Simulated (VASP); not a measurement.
Here is a VASP 6.6.1 calculation.

File INCAR:

```
PREC = Accurate ; ENCUT = 600
EDIFF = 1E-7 ; ISMEAR = 0
SIGMA = 0.1 ; LREAL = False
LASPH = True ; NELM = 60
ALGO = Fast ; ISIF = 3
LWAVE = False ; LCHARG = False
GGA = PE ; IBRION = 2
NSW = 100 ; EDIFFG = -0.01
```

File KPOINTS:

```
Automatic mesh
0
Gamma
  8 8 8
```

File POSCAR:

```
BiMo2
1.0
    0.0000000000      3.8738415872      3.8738415872
    3.8738415872      0.0000000000      3.8738415872
    3.8738415872      3.8738415872      0.0000000000
Bi Mo
2 4
Direct
    0.5000000000      0.5000000000      0.5000000000
    0.7500000000      0.7500000000      0.7500000000
    0.1250000000      0.1250000000      0.1250000000
    0.6250000000      0.1250000000      0.1250000000
    0.1250000000      0.1250000000      0.6250000000
    0.1250000000      0.6250000000      0.1250000000
```

Potentials or basis: VASP PAW PBE potentials, release 64 (Bi_d, Mo_sv).

The run is started by

```bash
$ cat potpaw_PBE.64/Bi_d/POTCAR potpaw_PBE.64/Mo_sv/POTCAR > POTCAR
$ mpirun -np 1 vasp_std > vasp.out
```

Problem. Estimate the relaxed cell.

Solution. a = 5.486 Å, b = 5.486 Å, c = 5.486 Å, α = 60.00°, β = 60.00°, γ = 60.00°.

Problem. Estimate the space group after relaxing (to 0.1 Å).

Solution. Fd-3m (No. 227).

Problem. Predict the band gap on the k mesh.

Solution. Zero (bands 43 and 44 overlap by 1.72 eV).

Problem. Predict the relaxed volume.

Solution. 19.46 Å³/atom.

Step by step:
| step | energy change (eV) | largest force (eV/Å) | pressure (GPa) | volume (Å³) |
| --- | --- | --- | --- | --- |
| 1 | 0.0000 | 0.0000 | 0.67 | 116.27 |
| 2 | 0.0020 | 0.0000 | -1.11 | 117.63 |
| 3 | -0.0010 | 0.0000 | 0.00 | 116.77 |

Caveat: spin-orbit coupling is left out, which moves the levels of the heavy elements.

Run time: the PBE cell relaxation behind this (6 atoms in its input) took 19 min on one MPI rank of Intel Xeon Platinum 8259CL (Skylake/Cascade Lake). The host was shared with other jobs, which can slow a run.
